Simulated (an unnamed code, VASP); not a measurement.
## One calculation of La6N, two programs

```xyz
7
Lattice="3.7078 0.0000 0.0000 -1.8539 3.2111 0.0000 0.0000 0.0000 19.0085" Properties=species:S:1:pos:R:3 pbc="T T T"
La    1.8539    1.0704    7.9519
La    0.0000    2.1407   11.0566
La    0.0000    2.1407    1.4149
La    1.8539    1.0704   17.5936
La    0.0000    0.0000   14.0183
La    0.0000    0.0000    4.9902
N     0.0000    0.0000    0.0000
```

Alike in both runs: functional PBE; k mesh 12 × 12 × 2; occupations gaussian, width 0.1 eV; no spin polarisation.

The unnamed code relaxed the structure, and its values are those at the end. VASP's run is a single point on that final structure, the one shown.

|  | VASP | unnamed code |
| --- | --- | --- |
| version | VASP 6.6.1 | unnamed code |
| potentials or method | VASP PAW PBE potentials, release 64 (La, N) | scalar-relativistic, plane waves, PAW |
| plane-wave cutoff (eV) | 520 | 420 |
| valence electrons in the cell | 71 | 71 |

The unnamed code gave:

* gap on the k mesh at the Fermi level (eV): none
* pressure (GPa): 0.0
* rms of the force components (eV/Å): 0.002

Question: Which values does VASP return?

Answer: gap on the k mesh at the Fermi level (eV): none; pressure (GPa): 0.0; rms of the force components (eV/Å): 0.006.

A gap of «none» marks a metal or a gap that the smearing closes. With one functional, cell and mesh, what is left measures potentials, basis and numerics.

Spin-orbit coupling is off throughout.

How long it took:

- unnamed code: 6.7 min of wall time on 1 thread of an Intel Xeon at 2.5 GHz (Skylake/Cascade Lake), started by `dft run input.yaml --threads 1 --pin off --max-ram 2560MiB --backend cpu --events-out ev --progress --plain --runs-dir out`.

Each run was timed once on a host shared with other jobs, which can slow it. The unnamed code's time covers its whole relaxation, of 7 steps. The unnamed code was a development build.
